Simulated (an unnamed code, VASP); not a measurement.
**MgO: VASP beside the unnamed code**

Contents of INCAR:

```
SYSTEM = MgO
PREC = Accurate
ENCUT = 840
EDIFF = 1E-6
ISMEAR = 0
SIGMA = 0.05
LREAL = .False.
LASPH = .True.
NELM = 120
ALGO = Normal
ISIF = 2
LWAVE = .False.
LCHARG = .False.
GGA = PE
NBANDS = 42
GGA_COMPAT = .False.
```

File KPOINTS:

```
regular mesh
0
Gamma
  9 9 2
  0 0 0
```

POSCAR

```
MgO
1.0
    3.2803754002      0.0000000000      0.0000000000
   -1.6401877001      2.8408884305      0.0000000000
    0.0000000000      0.0000000000     10.5147056238
Mg O
4 4
Direct
    0.3333333333      0.6666666667      0.9694791811
    0.0000000000      0.0000000000      0.2208070585
    0.0000000000      0.0000000000      0.7208070585
    0.6666666667      0.3333333333      0.4694791811
    0.3333333333      0.6666666667      0.7800540723
    0.0000000000      0.0000000000      0.5715040230
    0.0000000000      0.0000000000      0.0296578681
    0.6666666667      0.3333333333      0.2800540723
```

Input for the unnamed code:

```yaml
crystal:
  lattice:
    - [3.2803754002, 0.0, 0.0]
    - [-1.6401877001, 2.8408884305, 0.0]
    - [0.0, 0.0, 10.5147056238]
  atoms:
    - { symbol: Mg, position: [0.3333333333, 0.6666666667, 0.9694791811] }
    - { symbol: Mg, position: [0.0, 0.0, 0.2208070585] }
    - { symbol: Mg, position: [0.0, 0.0, 0.7208070585] }
    - { symbol: Mg, position: [0.6666666667, 0.3333333333, 0.4694791811] }
    - { symbol: O, position: [0.3333333333, 0.6666666667, 0.7800540723] }
    - { symbol: O, position: [0.0, 0.0, 0.571504023] }
    - { symbol: O, position: [0.0, 0.0, 0.0296578681] }
    - { symbol: O, position: [0.6666666667, 0.3333333333, 0.2800540723] }
basis:
  ecutwfc: 420
kpoints:
  mp_grid: { grid: [9, 9, 2] }
hamiltonian:
  xc: pbe
  pseudopotentials: { kind: paw, paw: { folder: soft_1 } }
scf:
  occupations: { method: gaussian, width: 0.05 }
output:
  forces: true
  stress: true
  eigenvalues: true
  write_density: true
  write_potential: true
  elf: true
  volumetric_format: npy
```

Alike in both runs: task single point; functional PBE; k mesh 9 × 9 × 2; occupations gaussian, width 0.05 eV; no spin polarisation.

|  | VASP | unnamed code |
| --- | --- | --- |
| version | VASP 6.6.1 | unnamed code |
| potentials or method | VASP PAW PBE potentials, release 64 (Mg_sv, O) | scalar-relativistic, plane waves, PAW |
| plane-wave cutoff (eV) | 840 | 420 |
| valence electrons in the cell | 64 | 64 |

|  | VASP | unnamed code | unnamed code less VASP |
| --- | --- | --- | --- |
| gap on the k mesh at the Fermi level (eV) | 1.74 | 1.74 | +0.008 |
| least direct gap on the mesh (eV) | 1.74 | 1.74 | +0.008 |
| pressure (GPa) | 6.6 | 6.5 | -0.12 |
| traceless stress, the component that is largest in VASP (GPa) | 15.20 | 14.81 | -0.382 |
| rms of the force components (eV/Å) | 3.497 | 3.440 | -0.0575 |

Atom by atom the forces differ by 0.059 eV/Å (rms over components).

How long it took:

|  | VASP | unnamed code |
| --- | --- | --- |
| wall time | not given | 10 s |
| run on | 1 core | 2 threads |
| processor | Intel Xeon Platinum 8488C (Sapphire Rapids) | Arm Neoverse N1 |
| launch command | `mpirun -np 1 vasp_std > vasp.out` | `dft run input.yaml --threads 2 --pin off --max-ram 4096MiB --backend cpu --events-out ev --progress --plain --runs-dir out` |

Each time is that of a single run on a shared host, so it is rough. A time includes anything else that the run computed. The unnamed code was a development build. These times show the scale of the cost.
